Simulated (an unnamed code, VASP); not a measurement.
## Two plane-wave programs on YbRe

```
CELL_PARAMETERS angstrom
3.37206 0.00000 0.00000
0.00000 3.37206 0.00000
0.00000 0.00000 3.37206
ATOMIC_POSITIONS crystal
Yb 0.00000 0.00000 0.00000
Re 0.50000 0.50000 0.50000
```

Alike in both runs: task single point; functional r2SCAN; k mesh 10 × 10 × 10; occupations gaussian, width 0.05 eV; no spin polarisation.

|  | VASP | unnamed code |
| --- | --- | --- |
| version | VASP 6.6.1 | unnamed code |
| potentials or method | VASP PAW PBE potentials, release 64 (Yb, Re) | scalar-relativistic, plane waves, PAW |
| plane-wave cutoff (eV) | 520 | 500 |
| valence electrons in the cell | 31 | 39 |

The unnamed code gave:

- gap on the k mesh at the Fermi level (eV): none
- pressure (GPa): -2.4

Task: Which values does VASP return?

Result: gap on the k mesh at the Fermi level (eV): none; pressure (GPa): -2.3.

VASP's potentials were made for PBE, not for r2SCAN. A gap of «none» marks a metal or a gap that the smearing closes. The functional is the same, so the differences come from potentials, cutoffs and numerics. VASP's potentials hold 31 valence electrons a cell and the unnamed code's 39, so a difference there can come from the potentials and not from the codes.

Neither program's run includes spin-orbit coupling.

Time and hardware:

- unnamed code: 5 s of wall time on 2 threads of an Arm Neoverse V2, started by `dft run input.yaml --threads 2 --pin off --max-ram 2662MiB --backend cpu --events-out ev --progress --plain --runs-dir out`.

Each time is that of a single run on a host shared with other jobs, which can slow it. A time includes anything else that the run computed. The unnamed code was a development build.
